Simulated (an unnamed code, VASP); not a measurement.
# TaW2 in VASP and in the unnamed code

```
Ta W
1.0
     4.71956    0.00000    0.00000
    -2.35978    4.08726    0.00000
     0.00000    0.00000    2.69466
Ta W
1 2
Direct
  0.00000 0.00000 0.00000
  0.33333 0.66667 0.50000
  0.66667 0.33333 0.50000
```

Change from the starting cell: species swapped into the TbGa2 type (P6/mmm, No. 191).

Alike in both runs: functional PBE; k mesh 6 × 6 × 4; occupations gaussian, width 0.1 eV; no spin polarisation.

The unnamed code relaxed the structure, and its values are those at the end. VASP's run is a single point on that final structure, the one shown.

|  | VASP | unnamed code |
| --- | --- | --- |
| version | VASP 6.6.1 | unnamed code |
| potentials or method | VASP PAW PBE potentials, release 64 (Ta_pv, W_sv) | scalar-relativistic, plane waves, PAW |
| plane-wave cutoff (eV) | 520 | 420 |
| valence electrons in the cell | 39 | 41 |

The unnamed code gave:

- gap on the k mesh at the Fermi level (eV): none
- pressure (GPa): 0.1

**Question.** Estimate VASP's values.

**Answer.** gap on the k mesh at the Fermi level (eV): none; pressure (GPa): 0.4.

A gap of «none» marks a metal or a gap that the smearing closes. VASP's potentials hold 39 valence electrons a cell and the unnamed code's 41, so a difference there can come from the potentials and not from the codes.

The k mesh is coarse, so the values compare programs but aren't converged. Spin-orbit coupling is off throughout.

Run times:

- unnamed code: 55 s of wall time on 1 thread of an AMD EPYC (Zen 3), started by `dft run input.yaml --threads 1 --pin off --max-ram 2560MiB --backend cpu --events-out ev --progress --plain --runs-dir out`.

Each run was timed once on a host shared with other jobs, which can slow it. The unnamed code's time covers its whole relaxation, of 15 steps. The unnamed code was a development build.
